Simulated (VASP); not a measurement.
A run of VASP 6.6.1 is set up as follows.

Contents of INCAR:

```
  ALGO = Normal
  EDIFF = 1E-7
  ENCUT = 520
  GGA = CA
  ISIF = 2
  ISMEAR = -1
  LASPH = T
  LCHARG = F
  LREAL = F
  LWAVE = F
  NBANDS = 12
  NELM = 60
  PREC = Accurate
  SIGMA = 0.05
```

KPOINTS

```
k-points
0
Gamma
  10 10 10
```

File POSCAR:

```
AlOs
1.0
    2.9979119800      0.0000000000      0.0000000000
    0.0000000000      2.9979119800      0.0000000000
    0.0000000000      0.0000000000      2.9979119800
Al Os
1 1
Direct
   -0.0450000000     -0.0450000000     -0.0450000000
    0.5450000000      0.5450000000      0.5450000000
```

Potentials or basis: VASP PAW LDA potentials, release 64 (Al, Os).

Command:

```bash
$ cat potpaw_LDA.64/Al/POTCAR potpaw_LDA.64/Os/POTCAR > POTCAR
$ mpirun -np 1 vasp_std > vasp.out
```

Question: Estimate the pressure.

Answer: 16.4 GPa.

Question: Estimate the largest force.

Answer: 6.284 eV/Å.

Stress tensor (GPa, compression positive):
```
16.39 16.83 16.83
16.83 16.39 16.83
16.83 16.83 16.39
```

Caveat: the cell differs from its parent crystal (shortest bond scaled by 0.82); forces of over 1 eV/Å act on the atoms, so gaps and moduli don't describe the material at rest.

The LDA single point behind this (2 atoms in its input) took 11 s of wall time on one MPI rank of Intel Xeon 6975P-C (Granite Rapids). The host was shared with other jobs.
